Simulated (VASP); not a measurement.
Input of a VASP 6.6.1 run:

File POSCAR:

```
ZnO
1.0
    3.2359774672     -0.0000002886      0.0000000000
   -1.6179884837      2.8024388369      0.0000000000
    0.0000000000      0.0000000000      5.2091768627
Zn O
2 2
Direct
    0.6666666667      0.3333333333      0.5001836370
    0.3333333333      0.6666666667      0.0001836370
    0.6666666667      0.3333333333      0.8801263630
    0.3333333333      0.6666666667      0.3801263630
```

File INCAR.step1:

```
ALGO = Normal
EDIFF = 1E-5
ENCUT = 660
GGA = PE
GGA_COMPAT = False
ISMEAR = 0
LASPH = True
LCHARG = False
LREAL = False
LWAVE = True
NBANDS = 26
NELM = 120
PREC = Accurate
SIGMA = 0.02
```

File INCAR.step2:

```
ALGO = Normal
EDIFF = 1E-6
ENCUT = 660
GGA_COMPAT = False
ISIF = 2
ISMEAR = 0
ISTART = 1
LASPH = True
LCHARG = False
LMIXTAU = True
LREAL = False
LWAVE = False
METAGGA = R2SCAN
NBANDS = 26
NELM = 120
PREC = Accurate
SIGMA = 0.02
```

File KPOINTS:

```
k-points
0
Gamma
  9 9 6
```

Potentials or basis: VASP PAW PBE potentials, release 64 (Zn, O).

Run with:

```bash
$ cat potpaw_PBE.64/Zn/POTCAR potpaw_PBE.64/O/POTCAR > POTCAR
$ cp INCAR.step1 INCAR
$ mpirun -np 1 vasp_std > vasp.out
$ cp INCAR.step2 INCAR
$ mpirun -np 1 vasp_std > vasp.out
```

**Question.** Estimate the band gap on the k mesh.

**Answer.** 1.24 eV.

**Question.** What does it give for the pressure?

**Answer.** 0.6 GPa.

**Question.** Predict the largest force.

**Answer.** 0.006 eV/Å.

Forces on the atoms (eV/Å):
```
Zn   0.000  0.000  0.006
Zn   0.000  0.000  0.006
O    0.000  0.000 -0.006
O    0.000  0.000 -0.006
```

Caveat: the PAW data sets were made with another functional, which shifts forces and pressure a little.

Time and hardware: the r2SCAN single point behind this (4 atoms in its input) took 7.3 min (wall time) on one MPI rank of virtual AMD Turin. The host was shared, so the time is rough.
